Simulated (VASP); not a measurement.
Input of a VASP 6.6.1 run:

INCAR

```
PREC = Accurate ; ENCUT = 520
EDIFF = 1E-7 ; ISMEAR = 0
SIGMA = 0.1 ; LREAL = F
LASPH = T ; NELM = 80
ALGO = Normal ; ISIF = 2
LWAVE = F ; LCHARG = T
GGA = PE ; LELF = T
LVHAR = T ; NBANDS = 12
```

File KPOINTS:

```
Automatic mesh
0
Gamma
  14 10 10
```

Contents of POSCAR:

```
Sb
1.0
    3.2348963837      0.0000000000      0.0021299318
    0.0000000000      4.5722808255      0.0000000000
   -0.0070516572      0.0000000000      4.2555837973
Sb
2
Direct
    0.0000058576      0.7500000000      0.7499749934
    0.9999941424      0.2500000000      0.2500250066
```

Potentials or basis: VASP PAW PBE potentials, release 64 (Sb).

Launch:

```console
$ cat potpaw_PBE.64/Sb/POTCAR > POTCAR
$ mpirun -np 1 vasp_std > vasp.out
```

(1) Predict the pressure.

(2) Estimate the band gap on the k mesh.

Results:

(1) -2.2 GPa.

(2) zero (bands 5 and 6 overlap by 7.60 eV).

Caveat: the cell differs from its parent crystal (biaxial strain in the a-b plane: +4.0 %, then relaxed in part); spin-orbit coupling is left out, which moves the levels of the heavy elements.

Run time: the PBE single point behind this (2 atoms in its input) took 58 s on one MPI rank of Intel Xeon 6975P-C (Granite Rapids). The host was shared, so the time is rough.
